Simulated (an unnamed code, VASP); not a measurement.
# Two plane-wave programs on Zr5TiC6

```
CELL_PARAMETERS angstrom
3.29816 0.00000 0.00000
0.00000 3.29816 0.00000
0.00000 0.00000 13.94344
ATOMIC_POSITIONS crystal
Zr 0.00000 0.00000 0.16975
Zr 0.50000 0.50000 0.33950
Zr 0.50000 0.50000 0.66050
Zr 0.00000 0.00000 0.83025
Zr 0.50000 0.50000 0.00000
Ti 0.00000 0.00000 0.50000
C 0.00000 0.00000 0.00000
C 0.50000 0.50000 0.16910
C 0.00000 0.00000 0.34143
C 0.50000 0.50000 0.50000
C 0.00000 0.00000 0.65857
C 0.50000 0.50000 0.83090
```

Alike in both runs: functional PBE; k mesh 6 × 6 × 2; occupations gaussian, width 0.1 eV; no spin polarisation.

The unnamed code relaxed the structure, and its values are those at the end. VASP's run is a single point on that final structure, the one shown.

```csv
,VASP,unnamed code
version,VASP 6.6.1,unnamed code
potentials or method,"VASP PAW PBE potentials, release 64 (Zr_sv, Ti_sv, C)","scalar-relativistic, plane waves, PAW"
plane-wave cutoff (eV),520,420
valence electrons in the cell,96,96
```

```csv
,VASP,unnamed code,unnamed code less VASP
gap on the k mesh at the Fermi level (eV),none,none,-
pressure (GPa),0.1,-0.1,-0.26
```

A gap of «none» marks a metal or a gap that the smearing closes.

How long it took:

- unnamed code: 31 s of wall time on 1 thread of an AMD EPYC 9R45 (Zen 5), started by `dft run input.yaml --threads 1 --pin off --max-ram 2560MiB --backend cpu --events-out ev --progress --plain --runs-dir out`.

Each time is that of a single run on a host shared with other jobs, which can slow it. The unnamed code's time covers its whole relaxation, of 6 steps. The unnamed code was a development build.
